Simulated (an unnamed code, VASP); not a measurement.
**BeC2 in VASP and in the unnamed code**

Contents of INCAR:

```
  PREC = Accurate
  ENCUT = 600
  EDIFF = 1E-6
  ISMEAR = 0
  SIGMA = 0.1
  LREAL = False
  LASPH = True
  NELM = 80
  ALGO = Normal
  ISIF = 3
  LWAVE = False
  LCHARG = False
  GGA = PE
  IBRION = 2
  NSW = 80
  EDIFFG = -0.01
```

KPOINTS

```
regular mesh
0
Gamma
  21 21 12
```

POSCAR

```
BeC2
1.0
    2.4729347066      0.0000000000      0.0000000000
   -1.2364673533      2.1416242778      0.0000000000
    0.0000000000      0.0000000000      3.6981436599
Be C
1 2
Direct
    0.0000000000      0.0000000000      0.5000000000
    0.6666666667      0.3333333333      0.9280748922
    0.3333333333      0.6666666667      0.0719251078
```

Input for the unnamed code:

```yaml
crystal:
  lattice:
    - [2.4729347066, 0.0, 0.0]
    - [-1.2364673533, 2.1416242778, 0.0]
    - [0.0, 0.0, 3.6981436599]
  atoms:
    - { symbol: Be, position: [0.0, 0.0, 0.5] }
    - { symbol: C, position: [0.6666666667, 0.3333333333, 0.9280748922] }
    - { symbol: C, position: [0.3333333333, 0.6666666667, 0.0719251078] }
basis:
  ecutwfc: 420
kpoints:
  mp_grid: { grid: [21, 21, 12] }
hamiltonian:
  xc: pbe
scf:
  occupations: { method: gaussian, width: 0.1 }
output:
  forces: true
  stress: true
  eigenvalues: true
relax:
  adjacent_minimum: "off"
  f_tol: 0.01
  max_steps: 60
  cell: { stress_tol: 0.1 }
```

Alike in both runs: task relaxation of cell and atoms; functional PBE; k mesh 21 × 21 × 12; occupations gaussian, width 0.1 eV; no spin polarisation.

|  | VASP | unnamed code |
| --- | --- | --- |
| version | VASP 6.6.1 | unnamed code |
| potentials or method | VASP PAW PBE potentials, release 64 (Be, C), cutoff 600 eV | scalar-relativistic, plane waves, PAW |
| valence electrons in the cell | 10 | 10 |

```tsv
	VASP	unnamed code	unnamed code less VASP
gap on the k mesh at the Fermi level, each at its own relaxed structure (eV)	none	none	-
relaxed volume (Å³/atom)	6.52	6.52	-0.001
relaxed cell length with the largest relative difference (Å)	2.471	2.471	-0.0003
```

A gap of «none» marks a metal or a gap that the smearing closes.
